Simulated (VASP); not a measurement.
# Ta (I4/mmm) in VASP: single point with r2SCAN

Aim: the single point of Ta with r2SCAN.

Program: VASP 6.6.1. These are calculated values, not measurements. Logs are shortened: lines on timing, memory, paths and dates and some standing lists are left out, and cuts for length are marked.

## (1) The cell of the first run

It takes space group I4/mmm (No. 139, tetragonal). The conventional cell has a = 2.759 Å, b = 2.759 Å, c = 4.823 Å, α = 90.00°, β = 90.00°, γ = 90.00°. Within 3.6 Å of Ta (site symmetry 4/mmm) lie 12 Ta at 2.76 to 3.10 Å.

## (2) Single point, r2SCAN

POSCAR reads:

```
Ta
1.0
   -1.3794992025      1.3794992025      2.4115489245
    1.3794992025     -1.3794992025      2.4115489245
    1.3794992025      1.3794992025     -2.4115489245
Ta
1
Direct
    0.0000000000      0.0000000000      0.0000000000
```

INCAR.step1 reads:

```
ALGO     = Normal         # electronic algorithm
EDIFF    = 1E-5           # SCF threshold, eV
ENCUT    = 550            # plane-wave cutoff, eV
GGA      = PE             # functional
GGA_COMPAT= F            
ISMEAR   = 0              # smearing method
LASPH    = T              # aspherical terms in the spheres
LCHARG   = F              # write CHGCAR
LREAL    = F              # projectors in reciprocal space
LWAVE    = T              # write WAVECAR
NBANDS   = 12             # bands
NELM     = 120            # most SCF steps
PREC     = Accurate       # precision mode
SIGMA    = 0.1            # smearing width, eV
```

INCAR.step2 reads:

```
ALGO     = Normal         # electronic algorithm
EDIFF    = 1E-6           # SCF threshold, eV
ENCUT    = 550            # plane-wave cutoff, eV
GGA_COMPAT= F            
ISIF     = 2              # what is computed and relaxed
ISMEAR   = 0              # smearing method
ISTART   = 1            
LASPH    = T              # aspherical terms in the spheres
LCHARG   = T              # write CHGCAR
LELF     = T              # ELF
LMIXTAU  = T            
LREAL    = F              # projectors in reciprocal space
LVHAR    = T            
LWAVE    = F              # write WAVECAR
METAGGA  = R2SCAN         # meta-GGA
NBANDS   = 12             # bands
NELM     = 120            # most SCF steps
PREC     = Accurate       # precision mode
SIGMA    = 0.1            # smearing width, eV
```

KPOINTS reads:

```
k-points
0
Gamma
  8 8 8
```

Potentials or basis: VASP PAW PBE potentials, release 64 (Ta_pv).

Command:

```console
$ cat potpaw_PBE.64/Ta_pv/POTCAR > POTCAR
$ cp INCAR.step1 INCAR
$ mpirun -np 1 vasp_std > vasp.out
$ cp INCAR.step2 INCAR
$ mpirun -np 1 vasp_std > vasp.out
```

OUTCAR:

```text
EDIFF = 1E-6
   ENCUT = 550
   ISIF = 2
   ISMEAR = 0
   ISTART = 1
   LASPH = T
   LREAL = F
   METAGGA = R2SCAN
   NELM = 120
   PREC = Accurate

 ion  position               nearest neighbor table
   1  0.000  0.000  0.000-

  LATTYP: Found a body centered tetragonal cell.
 ALAT       =     2.7589984050
 C/A-ratio  =     1.7481336126

  Lattice vectors:

 A1 = (  -1.3794992025,   1.3794992025,   2.4115489245)
 A2 = (   1.3794992025,  -1.3794992025,   2.4115489245)
 A3 = (   1.3794992025,   1.3794992025,  -2.4115489245)

Analysis of symmetry for initial positions (statically):
=====================================================================
 Subroutine PRICEL returns:
 Original cell was already a primitive cell.

 Routine SETGRP: Setting up the symmetry group for a
 body centered tetragonal supercell.

 Subroutine GETGRP returns: Found 16 space group operations
 (whereof 16 operations were pure point group operations)
 out of a pool of 16 trial point group operations.

The static configuration has the point symmetry D_4h.

Analysis of symmetry for dynamics (positions and initial velocities):
=====================================================================
 Subroutine PRICEL returns:
 Original cell was already a primitive cell.

 Routine SETGRP: Setting up the symmetry group for a
 body centered tetragonal supercell.

 Subroutine GETGRP returns: Found 16 space group operations
 (whereof 16 operations were pure point group operations)
 out of a pool of 16 trial point group operations.

The dynamic configuration has the point symmetry D_4h.

 Subroutine INISYM returns: Found 16 space group operations
 (whereof 16 operations are pure point group operations),
 and found     1 'primitive' translations

----------------------------------------------------------------------------------------

                                     Primitive cell

  volume of cell :      18.3569

  direct lattice vectors                    reciprocal lattice vectors
    -1.379499202  1.379499202  2.411548924     0.000000000  0.362450373  0.207335624
     1.379499202 -1.379499202  2.411548924     0.362450373  0.000000000  0.207335624
     1.379499202  1.379499202 -2.411548924     0.362450373  0.362450373  0.000000000

  length of vectors
     3.101871099  3.101871099  3.101871099     0.417562371  0.417562371  0.512582233

  position of ions in fractional coordinates (direct lattice)
     0.000000000  0.000000000  0.000000000

  ion indices of the primitive-cell ions
   primitive index   ion index
                 1           1

----------------------------------------------------------------------------------------

 KPOINTS: k-points

Automatic generation of k-mesh.
 Grid dimensions read from file:
 generate k-points for:    8    8    8

 Generating k-lattice:

  Cartesian coordinates                     Fractional coordinates (reciprocal lattice)
     0.000000000  0.045306297  0.025916953     0.125000000  0.000000000  0.000000000
     0.045306297  0.000000000  0.025916953     0.000000000  0.125000000  0.000000000
     0.045306297  0.045306297  0.000000000     0.000000000  0.000000000  0.125000000

  Length of vectors
     0.052195296  0.052195296  0.064072779

  Shift w.r.t. Gamma in fractional coordinates (k-lattice)
     0.000000000  0.000000000  0.000000000

 Subroutine IBZKPT returns following result:
 ===========================================

 Found     59 irreducible k-points:

 Following reciprocal coordinates:
            Coordinates               Weight
  0.000000  0.000000  0.000000      1.000000
  0.125000  0.000000 -0.000000      8.000000
  0.250000  0.000000 -0.000000      8.000000
  0.375000  0.000000 -0.000000      8.000000
  0.500000  0.000000 -0.000000      4.000000
  0.125000  0.125000 -0.000000      8.000000
[... 16 lines left out ...]
  0.250000  0.125000  0.125000     16.000000
  0.375000  0.125000  0.125000      8.000000
 [... further k-points ...]
   k-points           NKPTS =     59   k-points in BZ     NKDIM =     59   number of bands    NBANDS=     12
   number of dos      NEDOS =    301   number of ions     NIONS =      1
   total plane-waves  NPLWV =  13824
   dimension x,y,z NGX =    24 NGY =   24 NGZ =   24
   dimension x,y,z NGXF=    48 NGYF=   48 NGZF=   48
   ions per type =               1
   NGX,Y,Z   is equivalent  to a cutoff of  12.86, 12.86, 12.86 a.u.
   NGXF,Y,Z  is equivalent  to a cutoff of  25.73, 25.73, 25.73 a.u.
 SYSTEM =  unknown system
   PREC   = accura    normal or accurate (medium, high low for compatibility)
   ISTART =      1    job   : 0-new  1-cont  2-samecut
   ICHARG =      0    charge: 1-file 2-atom 10-const
   ISPIN  =      1    spin polarized calculation?
   LNONCOLLINEAR =      F non collinear calculations
   LSORBIT =      F    spin-orbit coupling
   LASPH  =      T    aspherical Exc in radial PAW
   ENCUT  =  550.0 eV  40.42 Ry    6.36 a.u.   5.93  5.93  5.93*2*pi/ulx,y,z
   NELM   =    120;   NELMIN=  2; NELMDL=  0     # of ELM steps
   EDIFF  = 0.1E-05   stopping-criterion for ELM
   LREAL  =      F    real-space projection
   EDIFFG = 0.1E-04   stopping-criterion for IOM
   NSW    =      0    number of steps for IOM
   IBRION =     -1    ionic relax: 0-MD 1-quasi-New 2-CG
   NFREE  =      0    steps in history (QN), initial steepest desc. (CG)
   ISIF   =      2    stress and relaxation
   ISYM   =      2    0-nonsym 1-usesym 2-fastsym
   POTIM  = 0.5000    time-step for ionic-motion
   TEBEG  =    0.0;   TEEND  =   0.0 temperature during run
   PSTRESS=    0.0 pullay stress
   NELECT =      11.0000    total number of electrons
   NUPDOWN=      -1.0000    fix difference up-down
   EMIN   =  10.00;   EMAX   =-10.00  energy-range for DOS
   EFERMI =   0.00;   METHOD = LEGACY
   ISMEAR =     0;   SIGMA  =   0.10  broadening in eV -4-tet -1-fermi 0-gaus
   EFERMI_NEDOS =   21; number of points for ismear=-14 and -15
   IALGO  =     38    algorithm
   IMIX   =      4    mixing-type and parameters
     AMIX     =   0.40;   BMIX     =  1.00
     AMIX_MAG =   1.60;   BMIX_MAG =  1.00
  volume/ion in A,a.u.               =      18.36       123.88
  Fermi-wavevector in a.u.,A,eV,Ry     =   1.380192  2.608184 25.918133  1.904929
  Thomas-Fermi vector in A             =   2.505092
   LORBIT       =      0    0 simple, 1 ext, 2 COOP (PROOUT), +10 PAW based schemes
   METAGGA = R2SCAN    functional components
   LHFCALC =     F    Hartree Fock is set to
   AEXX    =    0.0000 exact exchange contribution
   IVDW    =     0    specifies the selected vdW correction
   LEPSILON=     F    determine dielectric tensor
   LRPA    =     F    only Hartree local field effects (RPA)
 non-spin polarized calculation
 Gauss-broadening in eV      SIGMA  =   0.10
  energy-cutoff  :      550.00
  volume of cell :       18.36
 maximum number of plane-waves:       553
   NGX = 11   NGY = 11   NGZ = 11

 number of electron      11.0000000 magnetization

 Free energy of the ion-electron system (eV)
  ---------------------------------------------------
  ext. energy  EPLUGINS =         0.00000000
  ---------------------------------------------------
  free energy    TOTEN  =       -48.41120647 eV

  energy without entropy =      -48.40518023  energy(sigma->0) =      -48.40819335

 E-fermi :   5.3696     XC(G=0): -13.6388

 val. band max:        5.2764427571   @ k =  -0.1250   0.3750   0.1250
 cond. band min:       5.3933333608   @ k =   0.2500   0.1250   0.1250
 fundamental gap:      0.1168906037
 Fermi energy:         5.3696026984

 k-point     1 :       0.0000    0.0000    0.0000
  band No.  band energies     occupation
      1     -29.2402      2.00000
      2     -29.0207      2.00000
      3     -29.0207      2.00000
      4      -3.0537      2.00000
      5       4.2028      2.00000
      6       6.7261      0.00000
      7       7.5257      0.00000
      8       7.5257      0.00000
      9      11.4861      0.00000
     10      17.2916      0.00000
     11      19.3817      0.00000
     12      20.3087      0.00000

 k-point     2 :       0.1250    0.0000   -0.0000
  band No.  band energies     occupation
      1     -29.3116      2.00000
      2     -29.1942      2.00000
      3     -29.0192      2.00000
      4      -2.3884      2.00000
      5       4.4654      2.00000
      6       6.4117      0.00000
      7       7.2664      0.00000
      8       7.8211      0.00000
      9      10.9078      0.00000
     10      17.2914      0.00000
     11      20.3160      0.00000
     12      21.5140      0.00000

 k-point     3 :       0.2500    0.0000   -0.0000
  band No.  band energies     occupation
      1     -29.7447      2.00000
      2     -29.3274      2.00000
      3     -29.0154      2.00000
      4      -0.7859      2.00000
      5       4.8423      2.00000
      6       5.1117      1.99973
      7       8.2753      0.00000
      8       8.5422      0.00000
      9      10.1614      0.00000
     10      17.2907      0.00000
     11      19.5280      0.00000
     12      22.2078      0.00000
[... 286 lines left out ...]
 k-point    23 :       0.2500    0.1250    0.1250
  band No.  band energies     occupation
      1     -30.0969      2.00000
      2     -29.6009      2.00000
      3     -29.3877      2.00000
      4       1.9174      2.00000
      5       3.9642      2.00000
      6       5.3933      0.73717
      7       7.2343      0.00000
      8      10.2584      0.00000
      9      11.9155      0.00000
     10      17.2888      0.00000
     11      18.5413      0.00000
     12      22.3797      0.00000

 k-point    24 :       0.3750    0.1250    0.1250
  band No.  band energies     occupation
      1     -30.2555      2.00000
      2     -29.5846      2.00000
      3     -29.4263      2.00000
      4       2.3084      2.00000
      5       3.4417      2.00000
      6       5.9751      0.00000
      7       7.0436      0.00000
      8      10.8723      0.00000
      9      13.5987      0.00000
     10      16.8675      0.00000
     11      17.3045      0.00000
     12      22.5617      0.00000

 [... further k-points ...]

------------------------ aborting loop because EDIFF is reached ----------------------------------------

  FORCE on cell =-STRESS in cart. coord.  units (eV):
  Direction    XX          YY          ZZ          XY          YZ          ZX
  --------------------------------------------------------------------------------------
  -------------------------------------------------------------------------------------
  Total        0.0655504      0.0655504      0.0859773      0.0000000     -0.0000000      0.0000000
  in kB        5.7211979      5.7211979      7.5040405      0.0000000     -0.0000000      0.0000000
  external PRESSURE =       6.3154788 kB  Pullay stress =       0.0000000 kB

 VOLUME and BASIS-vectors are now :
 -----------------------------------------------------------------------------
  energy-cutoff  :      550.00
  volume of cell :       18.36
      direct lattice vectors                 reciprocal lattice vectors
    -1.379499202  1.379499202  2.411548924     0.000000000  0.362450373  0.207335624
     1.379499202 -1.379499202  2.411548924     0.362450373  0.000000000  0.207335624
     1.379499202  1.379499202 -2.411548924     0.362450373  0.362450373  0.000000000

 POSITION                                       TOTAL-FORCE (eV/Angst)
 -----------------------------------------------------------------------------------
      0.00000      0.00000      0.00000        -0.000000     -0.000000      0.000000
 -----------------------------------------------------------------------------------
    total drift:                                0.000000      0.000000     -0.000000

  FREE ENERGIE OF THE ION-ELECTRON SYSTEM (eV)
  ---------------------------------------------------
  free  energy   TOTEN  =       -48.4112064748 eV

  energy  without entropy=      -48.4051802331  energy(sigma->0) =      -48.40819335
```

It took 28 s on 1 thread of Intel Xeon 8481C, shared host; peak memory 0.15 GiB.

What came out:

```yaml
Free_energy: -48.4112 eV
Pressure: 0.6 GPa
Band_gap_on_the_k_mesh: zero (an odd number of electrons rules out a gap without spin polarisation)
```

Stress tensor (GPa, compression positive):
```
0.57 0.00 0.00
0.00 0.57 0.00
0.00 0.00 0.75
```

Caveat: the PAW data sets were made with another functional, which shifts forces and pressure a little; spin-orbit coupling is left out, which moves the levels of the heavy elements.

The gap in the log of VASP goes by the Fermi energy; the results here count the filled bands.